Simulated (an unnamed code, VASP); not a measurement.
## One calculation of CO2, two programs

File INCAR:

```
PREC = Accurate ; ENCUT = 600
EDIFF = 1E-6 ; ISMEAR = 0
SIGMA = 0.1 ; LREAL = F
LASPH = T ; NELM = 80
ALGO = Normal ; ISIF = 3
LWAVE = F ; LCHARG = F
GGA = PE ; IBRION = 2
NSW = 90 ; EDIFFG = -0.04
```

Contents of KPOINTS:

```
regular mesh
0
Gamma
  6 6 4
```

File POSCAR:

```
CO2
1.0
    5.0310955529      0.0000000000      0.0000000000
   -2.5155477764      4.3570565576      0.0000000000
    0.0000000000      0.0000000000      5.5349233044
C O
3 6
Direct
    0.4650000000      0.0000000000      0.3333333333
    0.0000000000      0.4650000000      0.6666666667
    0.5350000000      0.5350000000      0.0000000000
    0.4150000000      0.2720000000      0.2130000000
    0.7280000000      0.1430000000      0.5463333333
    0.8570000000      0.5850000000      0.8796666667
    0.2720000000      0.4150000000      0.7870000000
    0.1430000000      0.7280000000      0.4536666667
    0.5850000000      0.8570000000      0.1203333333
```

Input for the unnamed code:

```yaml
crystal:
  lattice:
    - [5.0310955529, 0.0, 0.0]
    - [-2.5155477764, 4.3570565576, 0.0]
    - [0.0, 0.0, 5.5349233044]
  atoms:
    - { symbol: C, position: [0.465, 0.0, 0.3333333333] }
    - { symbol: C, position: [0.0, 0.465, 0.6666666667] }
    - { symbol: C, position: [0.535, 0.535, 0.0] }
    - { symbol: O, position: [0.415, 0.272, 0.213] }
    - { symbol: O, position: [0.728, 0.143, 0.5463333333] }
    - { symbol: O, position: [0.857, 0.585, 0.8796666667] }
    - { symbol: O, position: [0.272, 0.415, 0.787] }
    - { symbol: O, position: [0.143, 0.728, 0.4536666667] }
    - { symbol: O, position: [0.585, 0.857, 0.1203333333] }
basis:
  ecutwfc: 420
kpoints:
  mp_grid: { grid: [6, 6, 4] }
hamiltonian:
  xc: pbe
scf:
  occupations: { method: gaussian, width: 0.1 }
  lower_state_search: "off"
output:
  forces: true
  stress: true
  eigenvalues: true
relax:
  adjacent_minimum: "off"
  f_tol: 0.04
  max_steps: 70
  cell: { stress_tol: 0.4 }
```

Alike in both runs: task relaxation of cell and atoms; functional PBE; k mesh 6 × 6 × 4; occupations gaussian, width 0.1 eV; no spin polarisation.

|  | VASP | unnamed code |
| --- | --- | --- |
| version | VASP 6.6.1 | unnamed code |
| potentials or method | VASP PAW PBE potentials, release 64 (C, O) | scalar-relativistic, plane waves, PAW |
| plane-wave cutoff (eV) | 600 | 420 |
| valence electrons in the cell | 48 | 48 |

```csv
,VASP,unnamed code,unnamed code less VASP
"gap on the k mesh at the Fermi level, each at its own relaxed structure (eV)",6.11,6.14,+0.035
relaxed volume (Å³/atom),7.38,7.36,-0.020
relaxed length of the cell vector where the two differ most in proportion (Å),4.627,4.618,-0.0092
```

Noted on VASP's run: the volume moved by over 15 %.

How long it took:

|  | unnamed code | VASP |
| --- | --- | --- |
| wall time | 70 s | not given |
| run on | 1 thread | 1 core |
| processor | Intel Xeon Platinum 8488C (Sapphire Rapids) | Intel Xeon 6975P-C (Granite Rapids) |
| launch command | `dft run input.yaml --threads 1 --pin off --max-ram 2560MiB --backend cpu --events-out ev --progress --plain --runs-dir out` | `mpirun -np 1 vasp_std > vasp.out` |

Each run was timed once on a shared host, so it is rough. The unnamed code's time covers its whole relaxation, of 10 steps. The unnamed code was a development build.
